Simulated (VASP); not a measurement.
Set up this calculation in VASP 6.6.1, as the native input.

```
Task                   : relaxation of cell and atoms
Functional             : PBEsol
Potentials or basis    : VASP PAW PBE potentials, release 64 (Hg, Te)
Cutoff                 : 600 eV
k mesh                 : 12 × 12 × 4
Occupations            : gaussian, width 0.02 eV
Spin                   : no spin polarisation
Dipole correction      : no
Further INCAR settings : ALGO = Normal; EDIFF = 1e-06; IBRION = 2; EDIFFG = -0.005; NSW = 100; ISIF = 3
```

The structure of HgTe lies in POSCAR:

```
HgTe
1.0
    4.5129127516      0.0000000000      0.0000000000
   -2.2564563758      3.9082970879      0.0000000000
    0.0000000000      0.0000000000     10.1563178308
Hg Te
3 3
Direct
    0.3556896551      0.3556896551      0.0000000000
    0.0000000000      0.6443103449      0.6666666667
    0.6443103449      0.0000000000      0.3333333333
    0.4587185872      0.4587185872      0.5000000000
    0.0000000000      0.5412814128      0.1666666667
    0.5412814128      0.0000000000      0.8333333333
```

The input as run:

INCAR

```
PREC     = Accurate       # precision mode
ENCUT    = 600            # plane-wave cutoff, eV
EDIFF    = 1E-6           # SCF threshold, eV
ISMEAR   = 0              # smearing method
SIGMA    = 0.02           # smearing width, eV
LREAL    = F              # projectors in reciprocal space
LASPH    = T              # aspherical terms in the spheres
NELM     = 100            # most SCF steps
ALGO     = Normal         # electronic algorithm
ISIF     = 3              # what is computed and relaxed
LWAVE    = F              # write WAVECAR
LCHARG   = F              # write CHGCAR
GGA      = PS             # functional
IBRION   = 2              # ionic algorithm
NSW      = 100            # ionic steps
EDIFFG   = -0.005         # ionic threshold
LUSENCCL = F
```

KPOINTS

```
Automatic mesh
0
Gamma
  12 12 4
```

Potentials or basis: VASP PAW PBE potentials, release 64 (Hg, Te).

Command:

```sh
$ cat potpaw_PBE.64/Hg/POTCAR potpaw_PBE.64/Te/POTCAR > POTCAR
$ mpirun -np 1 vasp_std > vasp.out
```

It gave:

* Relaxed volume: 29.92 Å³/atom
* Relaxed cell: a = 4.516 Å, b = 4.516 Å, c = 10.163 Å, α = 90.00°, β = 90.00°, γ = 120.00°
* Space group after relaxing (to 0.1 Å): P3_121 (No. 152)
* Energy gained by relaxing: 0.1 meV/atom
* Ionic steps: 11
* Pressure after relaxing: 0.0 GPa
* Largest force after relaxing: 0.004 eV/Å
* Band gap on the k mesh: 0.32 eV (least direct gap 0.53 eV)

Caveat: the PAW data sets were made with another functional, which shifts forces and pressure a little; spin-orbit coupling is left out, which moves the levels of the heavy elements.

It took 15 min on 1 × NVIDIA H100 80GB with 1 thread of AMD EPYC 7R13 Processor (Zen 3), with other jobs on the host, peak memory 1.6 GiB.
